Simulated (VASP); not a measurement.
Ga4AsP3:

```
CELL_PARAMETERS angstrom
3.82405 0.00000 0.00000
0.00000 3.82405 0.00000
0.00000 0.00000 10.81605
ATOMIC_POSITIONS crystal
Ga 0.50000 0.00000 0.62500
Ga 0.00000 0.50000 0.87500
Ga 0.50000 0.00000 0.12500
Ga 0.00000 0.50000 0.37500
P 0.00000 0.00000 0.00000
P 0.50000 0.50000 0.25000
P 0.50000 0.50000 0.75000
As 0.00000 0.00000 0.50000
```

* Program: VASP 6.6.1
* Task: relaxation of cell and atoms
* Functional: PBE
* Potentials or basis: VASP PAW PBE potentials, release 64 (Ga_d, P, As)
* Cutoff: 600 eV
* k mesh: 4 × 4 × 2
* Occupations: gaussian, width 0.1 eV
* Spin: no spin polarisation

At the start: pressure 7.8 GPa; volume 19.77 Å³/atom.

Problem. How do energy, volume and symmetry change on relaxing?

Solution. Over 12 steps the energy falls by 50.2 meV/atom and the volume is 21.57 Å³/atom (+9.1 %); space group P-4m2 (No. 115, to 0.1 Å) before and after.

Step by step:
```csv
step,energy change (eV),largest force (eV/Å),pressure (GPa),volume (Å³)
1,0.0000,0.9429,7.83,158.17
2,-0.2921,0.2477,-3.17,181.32
3,-0.3720,0.3453,-0.26,173.36
4,-0.3719,0.3526,0.10,173.04
5,-0.3849,0.2014,0.00,172.71
6,-0.3936,0.1677,0.13,172.30
7,-0.3874,0.3382,0.44,171.48
8,-0.3950,0.1592,0.23,172.06
9,-0.4002,0.0853,-0.15,172.92
10,-0.4007,0.0625,-0.28,173.26
11,-0.4017,0.0422,0.13,172.29
12,-0.4018,0.0348,0.01,172.52
```

Final structure:
```
Ga P As
1.0
     3.95565    0.00000    0.00000
     0.00000    3.95565    0.00000
     0.00000    0.00000   11.02584
Ga P As
4 3 1
Direct
  0.50000 0.00000 0.63190
  0.00000 0.50000 0.87739
  0.50000 0.00000 0.12261
  0.00000 0.50000 0.36810
  0.00000 0.00000 0.00000
  0.50000 0.50000 0.24530
  0.50000 0.50000 0.75470
  0.00000 0.00000 0.50000
```

The PBE cell relaxation behind this (8 atoms in its input) took 18 min of wall time on one MPI rank of Intel Xeon 6975P-C (Granite Rapids). The command was `mpirun -np 1 vasp_std > vasp.out`. The host was shared with other jobs, which can slow a run.
